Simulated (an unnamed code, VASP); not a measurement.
Al8H in VASP and in the unnamed code

```xyz
18
Lattice="5.7135 0.0000 0.0000 0.0000 8.0801 0.0000 0.0000 0.0000 22.2433" Properties=species:S:1:pos:R:3 pbc="T T T"
Al    1.4284    2.0200    4.0000
Al    1.4284    6.0601    4.0000
Al    4.2851    2.0200    4.0000
Al    4.2851    6.0601    4.0000
Al    0.0000    0.0000    5.4284
Al    0.0000    4.0401    5.4284
Al    2.8568    0.0000    5.4284
Al    2.8568    4.0401    5.4284
Al    1.4284    2.0200    6.9012
Al    1.4284    6.0601    6.9012
Al    4.2851    2.0200    6.9012
Al    4.2851    6.0601    6.9012
Al    0.0000    0.0000    8.2433
Al    0.0000    4.0401    8.2433
Al    2.8568    0.0000    8.2433
Al    2.8568    4.0401    8.2433
H     1.4284    1.6450    9.3333
H     1.4284    2.3950    9.3333
```

Alike in both runs: task single point; functional PBE; k mesh 5 × 4 × 1; occupations gaussian, width 0.1 eV; no spin polarisation.

```csv
,VASP,unnamed code
version,VASP 6.6.1,unnamed code
potentials or method,"VASP PAW PBE potentials, release 64 (Al, H)","scalar-relativistic, plane waves, PAW"
plane-wave cutoff (eV),520,420
valence electrons in the cell,50,50
```

The unnamed code gave:

```
gap on the k mesh at the Fermi level (eV)  : none
rms of the force components (eV/Å)         : 0.271
work function, face that differs most (eV) : 4.03
```

Question: Estimate VASP's values.

Answer: gap on the k mesh at the Fermi level (eV): none; rms of the force components (eV/Å): 0.268; work function, face that differs most (eV): 4.04.

Atom by atom the forces differ by 0.005 eV/Å (rms over components). A gap of «none» marks a metal or a gap that the smearing closes.

Run times:

|  | VASP | unnamed code |
| --- | --- | --- |
| wall time | not given | 30 s |
| run on | 1 core | 1 thread |
| processor | Intel Xeon Platinum 8375C (Ice Lake) | Arm Neoverse V2 |
| launch command | `mpirun -np 1 vasp_std > vasp.out` | `dft run input.yaml --threads 1 --pin off --max-ram 3072MiB --backend cpu --events-out ev --progress --plain --runs-dir out` |

Each time is that of a single run on a shared host, so it is rough. A time includes anything else that the run computed. The unnamed code was a development build.
